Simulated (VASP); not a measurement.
A run of VASP 6.6.1 is set up as follows.

The input POSCAR:

```
PbF2
1.0
    0.0000000000      2.9458076056      2.9458076056
    2.9458076056      0.0000000000      2.9458076056
    2.9458076056      2.9458076056      0.0000000000
Pb F
1 2
Direct
    0.0000000000      0.0000000000      0.0000000000
    0.2500000000      0.2500000000      0.2500000000
    0.7500000000      0.7500000000      0.7500000000
```

File INCAR.step1:

```
ALGO = Normal
EDIFF = 1E-4
ENCUT = 520
GGA = PE
ISMEAR = -1
LASPH = T
LCHARG = F
LREAL = F
LWAVE = T
NBANDS = 21
NELM = 60
PREC = Accurate
SIGMA = 0.02
```

File INCAR.step2:

```
ALGO = Normal
BPARAM = 11.95
CPARAM = 0.0093
EDIFF = 1E-6
ENCUT = 520
ISIF = 2
ISMEAR = -1
ISTART = 1
IVDW_NL = 2
LASPH = T
LCHARG = F
LMIXTAU = T
LREAL = F
LUSE_VDW = T
LWAVE = F
METAGGA = R2SCAN
NBANDS = 21
NELM = 60
PREC = Accurate
SIGMA = 0.02
```

KPOINTS

```
k-points
0
Gamma
  6 6 6
```

Potentials or basis: VASP PAW PBE potentials, release 64 (Pb_d, F).

Launch:

```sh
$ cat potpaw_PBE.64/Pb_d/POTCAR potpaw_PBE.64/F/POTCAR > POTCAR
$ cp INCAR.step1 INCAR
$ mpirun -np 1 vasp_std > vasp.out
$ cp INCAR.step2 INCAR
$ mpirun -np 1 vasp_std > vasp.out
```

Question: Estimate the band gap on the k mesh.

Answer: 4.91 eV (least direct gap 5.03 eV).

Question: Estimate the pressure.

Answer: 0.1 GPa.

Caveat: the PAW data sets were made with another functional, which shifts forces and pressure a little; spin-orbit coupling is left out, which moves the levels of the heavy elements. A k mesh can miss the band edges.

The VASP run behind this (3 atoms in its input) took 83 s (wall time) on one MPI rank of AMD EPYC 7R13 (Zen 3). The host was shared, so the time is rough.
